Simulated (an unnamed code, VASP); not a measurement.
One calculation of SiO2, two programs

INCAR

```
SYSTEM = SiO2
ALGO = Normal ; EDIFF = 1E-6
ENCUT = 520 ; ISIF = 2
ISMEAR = 0 ; LASPH = .True.
LCHARG = .True. ; LELF = .True.
LREAL = .False. ; LVHAR = .True.
LWAVE = .False. ; NBANDS = 44
NELM = 60 ; PREC = Accurate
SIGMA = 0.02
```

KPOINTS

```
k-points
0
Gamma
  6 6 6
  0 0 0
```

The input POSCAR:

```
SiO2
1.0
   -4.4553296906      4.4553296906      2.6073622167
    4.4553296906     -4.4553296906      2.6073622167
    4.2906589957      4.6200003855     -2.5109931087
Si O
4 8
Direct
    0.1733113728      0.1846321813      0.3537794962
    0.8285957566      0.1823297914      0.0113202768
    0.1714042434      0.8176702086     -0.0113202768
    0.8266886272      0.8153678187      0.6462205038
    0.5000000000      0.5000000000      0.5000000000
    0.0000000000      0.5000000000      0.0000000000
    0.5000000000      0.0000000000      0.0000000000
    0.0000000000      0.0000000000      0.5000000000
    0.0013427938      0.2320209461      0.2306165881
    0.8123909016     -0.0020859541      0.8144921145
    0.1876090984      0.0020859541      0.1855078855
   -0.0013427938      0.7679790539      0.7693834119
```

Input for the unnamed code:

```yaml
crystal:
  lattice:
    - [-4.4553296906, 4.4553296906, 2.6073622167]
    - [4.4553296906, -4.4553296906, 2.6073622167]
    - [4.2906589957, 4.6200003855, -2.5109931087]
  atoms:
    - { symbol: Si, position: [0.1733113728, 0.1846321813, 0.3537794962] }
    - { symbol: Si, position: [0.8285957566, 0.1823297914, 0.0113202768] }
    - { symbol: Si, position: [0.1714042434, 0.8176702086, -0.0113202768] }
    - { symbol: Si, position: [0.8266886272, 0.8153678187, 0.6462205038] }
    - { symbol: O, position: [0.5, 0.5, 0.5] }
    - { symbol: O, position: [0.0, 0.5, 0.0] }
    - { symbol: O, position: [0.5, 0.0, 0.0] }
    - { symbol: O, position: [0.0, 0.0, 0.5] }
    - { symbol: O, position: [0.0013427938, 0.2320209461, 0.2306165881] }
    - { symbol: O, position: [0.8123909016, -0.0020859541, 0.8144921145] }
    - { symbol: O, position: [0.1876090984, 0.0020859541, 0.1855078855] }
    - { symbol: O, position: [-0.0013427938, 0.7679790539, 0.7693834119] }
basis:
  ecutwfc: 420
kpoints:
  mp_grid: { grid: [6, 6, 6] }
  band_path: { path: [VBM, CBM], npoints: 2 }
hamiltonian:
  xc: lda
scf:
  occupations: { method: gaussian, width: 0.02 }
output:
  forces: true
  stress: true
  eigenvalues: true
checkpoint:
  read: start.run
  write: ck
  compress: false
  write_wavefunctions: false
  write_every: 100000
```

Alike in both runs: task single point; functional LDA; k mesh 6 × 6 × 6; occupations gaussian, width 0.02 eV; no spin polarisation.

|  | VASP | unnamed code |
| --- | --- | --- |
| version | VASP 6.6.1 | unnamed code |
| potentials or method | VASP PAW LDA potentials, release 64 (Si, O), cutoff 520 eV | scalar-relativistic, plane waves, PAW |
| valence electrons in the cell | 64 | 64 |

The unnamed code gave:

| Item | Value |
| --- | --- |
| gap on the k mesh at the Fermi level (eV) | 5.33 |
| least direct gap on the mesh (eV) | 5.33 |
| pressure (GPa) | -1.0 |
| traceless stress, the component that is largest in VASP (GPa) | -0.54 |
| rms of the force components (eV/Å) | 0.000 |

Task: What did VASP give for the same quantities?

Result: gap on the k mesh at the Fermi level (eV): 5.32; least direct gap on the mesh (eV): 5.33; pressure (GPa): -0.6; traceless stress, the component that is largest in VASP (GPa): -0.54; rms of the force components (eV/Å): 0.010.

LDA's correlation is that of Perdew and Zunger in VASP and of Perdew and Wang (1992) in the unnamed code. Atom by atom the forces differ by 0.010 eV/Å (rms over components).

Time and hardware:

|  | unnamed code | VASP |
| --- | --- | --- |
| wall time | 55 s | not given |
| run on | 2 threads | 1 core |
| processor | Intel Xeon Platinum 8488C (Sapphire Rapids) | virtual AMD Turin |
| launch command | `dft run input.yaml --threads 2 --pin off --max-ram 5120MiB --backend cpu --events-out ev --progress --plain --runs-dir out` | `mpirun -np 1 vasp_std > vasp.out` |

Each run was timed once on a host shared with other jobs, which can slow it. A time includes anything else that the run computed. The unnamed code was a development build. These times show the scale of the cost.
